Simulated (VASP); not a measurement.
Crystal: TiSe.

```xyz
2
Lattice="3.2036 0.0000 0.0000 0.0000 3.2036 0.0000 0.0000 0.0000 3.2036" Properties=species:S:1:pos:R:3 pbc="T T T"
Ti    0.0000    0.0000    0.0000
Se    1.6018    1.6018    1.6018
```

* Program: VASP 6.6.1
* Task: relaxation of cell and atoms
* Functional: PBE
* Dispersion: D3(BJ)
* Potentials or basis: VASP PAW PBE potentials, release 64 (Ti_sv, Se)
* Cutoff: 500 eV
* k mesh: 8 × 8 × 8
* Occupations: fermi-dirac, width 0.05 eV
* Spin: no spin polarisation

At the start: pressure -5.7 GPa; volume 16.44 Å³/atom.

Question: Where does the relaxation end?

Answer: Over 3 steps the energy falls by 14.8 meV/atom and the volume is 15.65 Å³/atom (-4.8 %); space group Pm-3m (No. 221, to 0.1 Å) before and after.

Step by step:
| step | energy change (eV) | largest force (eV/Å) | pressure (GPa) | volume (Å³) |
| --- | --- | --- | --- | --- |
| 1 | 0.0000 | 0.0000 | -5.74 | 32.88 |
| 2 | -0.0114 | 0.0000 | 5.28 | 30.15 |
| 3 | -0.0296 | 0.0000 | -0.02 | 31.30 |

Final structure:
```xyz
2
Lattice="3.1516 0.0000 0.0000 0.0000 3.1516 0.0000 0.0000 0.0000 3.1516" Properties=species:S:1:pos:R:3 pbc="T T T"
Ti    0.0000    0.0000    0.0000
Se    1.5758    1.5758    1.5758
```

Timing: the PBE+D3(BJ) cell relaxation behind this (2 atoms in its input) took 30 s of wall time on one MPI rank of Intel Xeon 8481C. The command was `mpirun -np 1 vasp_std > vasp.out`. The host was shared with other jobs.
